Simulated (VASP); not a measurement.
A run of VASP 6.6.1 is set up as follows.

INCAR

```
SYSTEM = Si4Ag
ALGO = Normal ; DIPOL = 0.5 0.5 0.352
EDIFF = 1E-6 ; ENCUT = 400
GGA = PE ; GGA_COMPAT = .False.
IDIPOL = 3 ; ISIF = 2
ISMEAR = 0 ; ISPIN = 2
LASPH = .True. ; LCHARG = .False.
LDIPOL = .True. ; LMAXMIX = 4
LORBIT = 11 ; LREAL = .False.
LWAVE = .False. ; MAGMOM = 0 0 0 0 1
NBANDS = 26 ; NELM = 200
NELMDL = -8 ; PREC = Accurate
SIGMA = 0.05
```

KPOINTS

```
k-points
0
Gamma
  7 7 1
  0 0 0
```

Contents of POSCAR:

```
Si4Ag
1.0
    3.8675357018      0.0000000000      0.0000000000
    0.0000000000      3.8675357018      0.0000000000
    0.0000000000      0.0000000000     19.6115149105
Si Ag
4 1
Direct
    0.0000000000      0.5000000000      0.2039618060
    0.0000000000      0.0000000000      0.2736851480
    0.5000000000      0.0000000000      0.3452315356
    0.5000000000      0.5000000000      0.4136098077
    0.6250000000      0.7500000000      0.5216677557
```

Potentials or basis: VASP PAW PBE potentials, release 64 (Si, Ag).

Run with:

```bash
$ cat potpaw_PBE.64/Si/POTCAR potpaw_PBE.64/Ag/POTCAR > POTCAR
$ mpirun -np 1 vasp_std > vasp.out
```

Task: Predict the largest force.

Result: 0.178 eV/Å.

Task: What does it give for the net moment?

Result: 0.00 μB per cell.

Forces in eV/Å, atoms in the order of the input:
```
Si  -0.030  0.022 -0.028
Si   0.048  0.079  0.058
Si  -0.031 -0.116  0.114
Si  -0.089  0.043 -0.148
Ag   0.102 -0.027  0.003
```

The PBE single point behind this (5 atoms in its input) took 17 min of wall time on one MPI rank of Intel Xeon 8259CL. The host was shared with other jobs.
